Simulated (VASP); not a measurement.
Write the native input for VASP 6.6.1 that does the following.

```yaml
Task: single point
Functional: PBE
Potentials_or_basis: VASP PAW PBE potentials, release 64 (Al, O)
Cutoff: 600 eV
k_mesh: 1 × 1 × 1
Occupations: gaussian, width 0.01 eV
Spin: no spin polarisation
Dipole_correction: no
Further_INCAR_settings: LREAL = Auto; ALGO = Normal; EDIFF = 1e-06; NBANDS = 122
```

The structure of Al2O3 lies in POSCAR:

```
Al2O3
1.0
    2.4039417622      1.3879164235      4.3742070937
   -4.8078835245      2.7758328471      8.7484141875
    0.0000000000     -5.5516656942      8.7484141875
Al O
16 24
Direct
    0.6478877067      0.3239438534      0.3239438534
    0.8521122933      0.4260561466      0.4260561466
    0.1478877067      0.0739438534      0.0739438534
    0.3521122933      0.1760561466      0.1760561466
    0.6478877067      0.3239438534      0.8239438534
    0.8521122933      0.4260561466      0.9260561466
    0.1478877067      0.0739438534      0.5739438534
    0.3521122933      0.1760561466      0.6760561466
    0.6478877067      0.8239438534      0.3239438534
    0.8521122933      0.9260561466      0.4260561466
    0.1478877067      0.5739438534      0.0739438534
    0.3521122933      0.6760561466      0.1760561466
    0.6478877067      0.8239438534      0.8239438534
    0.8521122933      0.9260561466      0.9260561466
    0.1478877067      0.5739438534      0.5739438534
    0.3521122933      0.6760561466      0.6760561466
    0.4438508614      0.0280745693      0.3750000000
    0.9438508614      0.1250000000      0.2780745693
    0.0561491386      0.3750000000      0.2219254307
    0.7500000000      0.2219254307      0.0280745693
    0.2500000000      0.2780745693      0.4719254307
    0.5561491386      0.4719254307      0.1250000000
    0.4438508614      0.0280745693      0.8750000000
    0.9438508614      0.1250000000      0.7780745693
    0.0561491386      0.3750000000      0.7219254307
    0.7500000000      0.2219254307      0.5280745693
    0.2500000000      0.2780745693      0.9719254307
    0.5561491386      0.4719254307      0.6250000000
    0.4438508614      0.5280745693      0.3750000000
    0.9438508614      0.6250000000      0.2780745693
    0.0561491386      0.8750000000      0.2219254307
    0.7500000000      0.7219254307      0.0280745693
    0.2500000000      0.7780745693      0.4719254307
    0.5561491386      0.9719254307      0.1250000000
    0.4438508614      0.5280745693      0.8750000000
    0.9438508614      0.6250000000      0.7780745693
    0.0561491386      0.8750000000      0.7219254307
    0.7500000000      0.7219254307      0.5280745693
    0.2500000000      0.7780745693      0.9719254307
    0.5561491386      0.9719254307      0.6250000000
```

These files were run (other wordings do the same):

INCAR

```
PREC = Accurate ; ENCUT = 600
EDIFF = 1E-6 ; ISMEAR = 0
SIGMA = 0.01 ; LREAL = Auto
LASPH = T ; NELM = 120
ALGO = Normal ; ISIF = 2
LWAVE = F ; LCHARG = F
GGA = PE ; NBANDS = 122
GGA_COMPAT = F
```

KPOINTS

```
regular mesh
0
Gamma
  1 1 1
```

Potentials or basis: VASP PAW PBE potentials, release 64 (Al, O).

Command:

```bash
$ cat potpaw_PBE.64/Al/POTCAR potpaw_PBE.64/O/POTCAR > POTCAR
$ mpirun -np 1 vasp_gam > vasp.out
```

Results of the run:

| Quantity | Value |
| --- | --- |
| Pressure | 0.0 GPa |
| Largest force | 0.752 eV/Å |
| Band gap on the k mesh | 5.82 eV |

Caveat: the k points lie up to 1.22 Å⁻¹ apart.

Run time: 3.4 min on 1 thread of Intel Xeon 8481C, with other jobs on the host, peak memory 0.57 GiB.
